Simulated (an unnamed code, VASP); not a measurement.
Two plane-wave programs on Cu3Au

```
Cu Au
1.0
     3.78028    0.00000    0.00000
     0.00000    3.78028    0.00000
     0.00000    0.00000   20.67042
Cu Au
6 2
Direct
  0.00000 0.50000 0.36284
  0.50000 0.00000 0.36284
  0.50000 0.50000 0.45428
  0.00000 0.50000 0.54572
  0.50000 0.00000 0.54572
  0.50000 0.50000 0.63716
  0.00000 0.00000 0.45428
  0.00000 0.00000 0.63716
```

Alike in both runs: task single point; functional PBE; k mesh 9 × 9 × 1; occupations gaussian, width 0.1 eV; no spin polarisation.

```csv
,VASP,unnamed code
version,VASP 6.6.1,unnamed code
potentials or method,"VASP PAW PBE potentials, release 64 (Cu, Au)","scalar-relativistic, plane waves, PAW"
plane-wave cutoff (eV),520,420
valence electrons in the cell,88,152
```

```tsv
	VASP	unnamed code	unnamed code less VASP
gap on the k mesh at the Fermi level (eV)	none	none	-
rms of the force components (eV/Å)	0.104	0.109	+0.0049
```

A gap of «none» marks a metal or a gap that the smearing closes. VASP's potentials hold 88 valence electrons a cell and the unnamed code's 152, so a difference there can come from the potentials and not from the codes. The unnamed code's warnings: xc potential rough in thin density.

Spin-orbit coupling is off throughout.

Time and hardware:

|  | VASP | unnamed code |
| --- | --- | --- |
| wall time | not given | 113 s |
| run on | 1 core | 1 thread |
| processor | Intel Xeon Platinum 8559C (Emerald Rapids) | Arm Neoverse N1 |
| launch command | `mpirun -np 1 vasp_std > vasp.out` | `dft run input.yaml --threads 1 --pin off --max-ram 2560MiB --backend cpu --events-out ev --progress --plain --runs-dir out` |

Each run was timed once on a shared host, so it is rough. A run may also have computed things that aren't shown. The unnamed code was a development build.
